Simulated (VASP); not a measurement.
**Si6Ru: relaxation of cell and atoms with PBE**

Si6Ru:

```
Si Ru
1.0
     2.13689   -5.14512    0.00000
     2.13689    5.14512    0.00000
     0.00000    0.00000    5.51794
Si Ru
6 1
Direct
  0.18377 0.81623 0.78075
  0.81623 0.18377 0.78075
  0.81623 0.18377 0.21925
  0.18377 0.81623 0.21925
  0.37720 0.62280 0.50000
  0.62280 0.37720 0.50000
  0.00000 0.00000 0.50000
```

The cell was generated, and may not be a known phase.

* Program: VASP 6.6.1
* Task: relaxation of cell and atoms
* Functional: PBE
* Potentials or basis: VASP PAW PBE potentials, release 64 (Si, Ru_pv)
* Cutoff: 600 eV
* k mesh: 8 × 8 × 6
* Occupations: gaussian, width 0.1 eV
* Spin: no spin polarisation
* Dipole correction: no
* Further INCAR settings: ALGO = Normal; EDIFF = 1e-07; IBRION = 2; EDIFFG = -0.01; NSW = 100; ISIF = 3

```json
{
 "Relaxed volume": "17.35 Å³/atom",
 "Relaxed cell": "a = 5.565 Å, b = 5.565 Å, c = 5.570 Å, α = 90.00°, β = 90.00°, γ = 135.25°",
 "Space group after relaxing (to 0.1 Å)": "Cmmm (No. 65)",
 "Energy gained by relaxing": "1.4 meV/atom",
 "Ionic steps": "9",
 "Pressure after relaxing": "0.0 GPa",
 "Largest force after relaxing": "0.004 eV/Å",
 "Band gap on the k mesh": "zero (bands 19 and 20 overlap by 1.76 eV)"
}
```

Forces on the atoms (eV/Å):
```
Si   0.000  0.002 -0.001
Si   0.000 -0.002 -0.001
Si   0.000 -0.002  0.001
Si   0.000  0.002  0.001
Si   0.000  0.004  0.000
Si   0.000 -0.004  0.000
Ru   0.000  0.000  0.000
```

Step by step:
```tsv
step	energy change (eV)	largest force (eV/Å)	pressure (GPa)	volume (Å³)
1	0.0000	0.1529	0.13	121.33
2	-0.0068	0.0555	-0.16	121.57
3	-0.0069	0.0572	-0.21	121.61
4	-0.0084	0.0642	0.17	121.25
5	-0.0085	0.0692	0.28	121.14
6	-0.0095	0.0320	0.05	121.38
7	-0.0096	0.0156	-0.05	121.50
8	-0.0096	0.0167	-0.05	121.49
9	-0.0096	0.0037	-0.01	121.43
```

Final structure:
```
Si Ru
1.0
     2.11830   -5.14569    0.00000
     2.11830    5.14569    0.00000
     0.00000    0.00000    5.56993
Si Ru
6 1
Direct
  0.18274 0.81726 0.78299
  0.81726 0.18274 0.78299
  0.81726 0.18274 0.21701
  0.18274 0.81726 0.21701
  0.37650 0.62350 0.50000
  0.62350 0.37650 0.50000
  0.00000 0.00000 0.50000
```

Levels at points of the mesh, in eV from the Fermi level:
```csv
k point,band 15,band 16,band 17,band 18,band 19,band 20,band 21,band 22,band 23
"(0.00, 0.00, 0.00)",-2.23,-2.17,-1.79,-1.68,-0.79,-0.78,1.63,1.77,1.93
"(0.50, 0.00, 0.00)",-3.25,-2.49,-2.41,-1.72,0.48,0.72,1.43,1.90,3.20
"(0.50, 0.50, 0.00)",-3.06,-1.26,-1.04,-0.78,-0.54,0.01,0.65,1.75,2.81
"(0.00, 0.00, 0.50)",-3.02,-2.56,-2.46,-2.05,-1.47,-1.24,-0.38,2.07,2.78
"(0.50, 0.00, 0.50)",-2.66,-2.54,-1.59,-1.38,0.02,0.52,1.35,1.95,2.43
"(0.50, 0.50, 0.50)",-2.61,-2.39,-2.26,-1.55,-0.25,1.17,1.31,2.02,2.40
```

Run time: 65 min on 1 thread of AMD EPYC 7R43 64-Core Processor (Zen 3) (shared host), peak memory 0.47 GiB.
